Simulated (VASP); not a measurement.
Crystal: CsPbCl3.

```
CELL_PARAMETERS angstrom
5.60500 0.00000 0.00000
0.00000 5.60500 0.00000
0.00000 0.00000 5.60500
ATOMIC_POSITIONS crystal
Cs 0.00000 0.00000 0.00000
Pb 0.50000 0.50000 0.50000
Cl 0.50000 0.50000 0.00000
Cl 0.00000 0.50000 0.50000
Cl 0.50000 0.00000 0.50000
```

Base run:

| Item | Value |
| --- | --- |
| Program | VASP 6.6.1 |
| Functional | PBE |
| Potentials or basis | VASP PAW PBE potentials, release 64 (Cs_sv, Pb_d, Cl) |
| Cutoff | 500 eV |
| k mesh | 6 × 6 × 6 |
| Occupations | gaussian, width 0.02 eV |
| Spin | no spin polarisation |

Its results: band gap on the k mesh 1.94 eV; pressure 1.7 GPa.

**Question.** The run is repeated on the same cell with these changes: k mesh from 6 × 6 × 6 to 2 × 2 × 2. What comes out?

**Answer.** Band gap on the k mesh 1.88 eV; pressure 3.0 GPa.

Caveats: some runs use coarse meshes; spin-orbit coupling is left out, which moves the levels of the heavy elements.

A k mesh can miss the band edges.

Run times: of two timed runs behind this (PBE single point; inputs of 5 atoms), the shorter took 24 s of wall time and the longer 79 s, on one MPI rank of Intel Xeon 8481C. Launch command: `mpirun -np 1 vasp_std > vasp.out`. The hosts were shared with other jobs, which can slow a run.
